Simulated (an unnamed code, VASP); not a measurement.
**B2O in VASP and in the unnamed code**

The input INCAR:

```
SYSTEM = B2O
PREC = Accurate ; ENCUT = 520
EDIFF = 1E-6 ; ISMEAR = 0
SIGMA = 0.15 ; LREAL = .FALSE.
LASPH = .TRUE. ; NELM = 80
ALGO = Fast ; ISIF = 2
LWAVE = .FALSE. ; LCHARG = .TRUE.
GGA = PE ; IVDW = 12
LELF = .TRUE. ; LVHAR = .TRUE.
NBANDS = 21
```

The input KPOINTS:

```
Automatic mesh
0
G
  21 21 6
  0 0 0
```

The input POSCAR:

```
B2O
1.0
    2.4428048344      0.0000000000      0.0000000000
   -1.2214024172      2.1155310431      0.0000000000
    0.0000000000      0.0000000000      9.6678886932
B O
4 2
Direct
    0.0000000000      0.0000000000      0.4099026039
    0.0000000000      0.0000000000      0.5900973961
    0.6666666667      0.3333333333      0.0293462865
    0.3333333333      0.6666666667      0.9706537135
    0.6666666667      0.3333333333      0.3525784977
    0.3333333333      0.6666666667      0.6474215023
```

Input for the unnamed code:

```yaml
crystal:
  lattice:
    - [2.4428048344, 0.0, 0.0]
    - [-1.2214024172, 2.1155310431, 0.0]
    - [0.0, 0.0, 9.6678886932]
  atoms:
    - { symbol: B, position: [0.0, 0.0, 0.4099026039] }
    - { symbol: B, position: [0.0, 0.0, 0.5900973961] }
    - { symbol: B, position: [0.6666666667, 0.3333333333, 0.0293462865] }
    - { symbol: B, position: [0.3333333333, 0.6666666667, 0.9706537135] }
    - { symbol: O, position: [0.6666666667, 0.3333333333, 0.3525784977] }
    - { symbol: O, position: [0.3333333333, 0.6666666667, 0.6474215023] }
basis:
  ecutwfc: 520.0
kpoints:
  mp_grid: { grid: [21, 21, 6] }
hamiltonian:
  xc: pbe
  dispersion: d3bj
scf:
  occupations: { method: gaussian, width: 0.15 }
output:
  forces: true
  stress: true
  eigenvalues: true
```

Alike in both runs: task single point; functional PBE; dispersion D3(BJ); k mesh 21 × 21 × 6; occupations gaussian, width 0.15 eV; no spin polarisation.

```csv
,VASP,unnamed code
version,VASP 6.6.1,unnamed code
potentials or method,"VASP PAW PBE potentials, release 64 (B, O)","scalar-relativistic, plane waves, PAW"
plane-wave cutoff (eV),520,520
valence electrons in the cell,24,24
```

VASP gave:

- gap on the k mesh at the Fermi level (eV): none
- pressure (GPa): 21.1
- traceless stress, the component that is largest in VASP (GPa): -14.50
- rms of the force components (eV/Å): 0.601

Task: Estimate the unnamed code's values.

Result: gap on the k mesh at the Fermi level (eV): none; pressure (GPa): 20.7; traceless stress, the component that is largest in VASP (GPa): -13.89; rms of the force components (eV/Å): 0.597.

Atom by atom the forces differ by 0.007 eV/Å (rms over components). A gap of «none» marks a metal or a gap that the smearing closes.

How long it took:

- unnamed code: 8.1 s of wall time on 2 threads of an Arm Neoverse V1, started by `dft run input.yaml --threads 2 --pin off --max-ram 4096MiB --backend cpu --events-out ev --progress --plain --runs-dir out`.

Each run was timed once on a host shared with other jobs, which can slow it. A run may also have computed things that aren't shown. The unnamed code was a development build. These times show the scale of the cost.
